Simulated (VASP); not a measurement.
Input of a VASP 6.6.1 run:

File INCAR:

```
PREC = Accurate
ENCUT = 600
EDIFF = 1E-7
ISMEAR = 0
SIGMA = 0.1
LREAL = False
LASPH = True
NELM = 80
ALGO = Normal
ISIF = 3
LWAVE = False
LCHARG = False
GGA = PE
IBRION = 2
NSW = 90
EDIFFG = -0.04
```

The input KPOINTS:

```
regular mesh
0
Gamma
  6 6 4
```

POSCAR

```
BaC3
1.0
    5.6060572097      0.0000000000      0.0000000000
   -2.8030286049      4.8549879587      0.0000000000
    0.0000000000      0.0000000000      4.4997258823
Ba C
2 6
Direct
    0.3333333333      0.6666666667      0.2500000000
    0.6666666667      0.3333333333      0.7500000000
    0.8330000000      0.6660000000      0.2500000000
    0.1670000000      0.8330000000      0.7500000000
    0.3340000000      0.1670000000      0.2500000000
    0.1670000000      0.3340000000      0.7500000000
    0.8330000000      0.1670000000      0.2500000000
    0.6660000000      0.8330000000      0.7500000000
```

Potentials or basis: VASP PAW PBE potentials, release 64 (Ba_sv, C).

The run is started by

```sh
$ cat potpaw_PBE.64/Ba_sv/POTCAR potpaw_PBE.64/C/POTCAR > POTCAR
$ mpirun -np 1 vasp_std > vasp.out
```

Question: What does it give for the relaxed cell?

Answer: a = 5.579 Å, b = 5.579 Å, c = 6.077 Å, α = 90.00°, β = 90.00°, γ = 120.00°.

Question: Predict the relaxed volume.

Answer: 20.47 Å³/atom.

Forces in eV/Å, atoms in the order of the input:
```
Ba   0.000  0.000  0.000
Ba   0.000  0.000  0.000
C    0.000 -0.025  0.000
C    0.021 -0.012  0.000
C    0.021  0.012  0.000
C    0.000  0.025  0.000
C   -0.021  0.012  0.000
C   -0.021 -0.012  0.000
```

Caveat: the volume moved by over 15 % at a fixed basis, so the end points are rough.

Time and hardware: the PBE cell relaxation behind this (8 atoms in its input) took 20 min of wall time on one MPI rank of Intel Xeon 6975P-C (Granite Rapids). The host was shared, so the time is rough.
